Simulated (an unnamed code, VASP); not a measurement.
**KCd2P2 in VASP and in the unnamed code**

File INCAR:

```
SYSTEM = KCd2P2
ALGO = Normal
EDIFF = 1E-6
ENCUT = 500
GGA = PE
GGA_COMPAT = .False.
ISIF = 2
ISMEAR = 0
LASPH = .True.
LCHARG = .False.
LREAL = .False.
LWAVE = .False.
NBANDS = 30
NELM = 120
PREC = Accurate
SIGMA = 0.1
```

The input KPOINTS:

```
k-points
0
Gamma
  6 6 2
  0 0 0
```

File POSCAR:

```
KCd2P2
1.0
    4.5259615500      0.0000000000      0.0000000000
   -2.2629807800      3.9195976800      0.0000000000
    0.0000000000      0.0000000000      7.8618988100
K Cd P
1 2 2
Direct
    0.0000000000      0.0000000000      0.0000000000
    0.3333333300      0.6666666700      0.6383000000
    0.6666666700      0.3333333300      0.3617000000
    0.3333333300      0.6666666700      0.2684000100
    0.6666666700      0.3333333300      0.7315999900
```

Input for the unnamed code:

```yaml
crystal:
  lattice:
    - [4.52596155, 0.0, 0.0]
    - [-2.26298078, 3.91959768, 0.0]
    - [0.0, 0.0, 7.86189881]
  atoms:
    - { symbol: K, position: [0.0, 0.0, 0.0] }
    - { symbol: Cd, position: [0.33333333, 0.66666667, 0.6383] }
    - { symbol: Cd, position: [0.66666667, 0.33333333, 0.3617] }
    - { symbol: P, position: [0.33333333, 0.66666667, 0.26840001] }
    - { symbol: P, position: [0.66666667, 0.33333333, 0.73159999] }
basis:
  ecutwfc: 420
kpoints:
  mp_grid: { grid: [6, 6, 2] }
hamiltonian:
  xc: pbe
scf:
  occupations: { method: gaussian, width: 0.1 }
  lower_state_search: "off"
output:
  forces: true
  stress: true
  eigenvalues: true
```

Change from the starting cell: species swapped into the EuAl2Ge2 type (P-3m1, No. 164).

Alike in both runs: task single point; functional PBE; k mesh 6 × 6 × 2; occupations gaussian, width 0.1 eV; no spin polarisation.

|  | VASP | unnamed code |
| --- | --- | --- |
| version | VASP 6.6.1 | unnamed code |
| potentials or method | VASP PAW PBE potentials, release 64 (K_sv, Cd, P) | scalar-relativistic, plane waves, PAW |
| plane-wave cutoff (eV) | 500 | 420 |
| valence electrons in the cell | 43 | 59 |

```tsv
	VASP	unnamed code	unnamed code less VASP
gap on the k mesh at the Fermi level (eV)	none	none	-
pressure (GPa)	-3.1	-3.3	-0.13
traceless stress, the component that is largest in VASP (GPa)	1.22	1.24	+0.026
rms of the force components (eV/Å)	0.230	0.236	+0.0060
```

Atom by atom the forces differ by 0.007 eV/Å (rms over components). A gap of «none» marks a metal or a gap that the smearing closes. With one functional, cell and mesh, what is left measures potentials, basis and numerics. VASP's potentials hold 43 valence electrons a cell and the unnamed code's 59, so a difference there can come from the potentials and not from the codes.

The k mesh is coarse, so the values compare programs but aren't converged.

Run times:

- unnamed code: 2.2 s of wall time on 1 thread of an Intel Xeon 6975P-C (Granite Rapids), started by `dft run input.yaml --threads 1 --pin off --max-ram 2560MiB --backend cpu --events-out ev --progress --plain --runs-dir out`.

Each run was timed once on a host shared with other jobs, which can slow it. A time includes anything else that the run computed. The unnamed code was a development build.
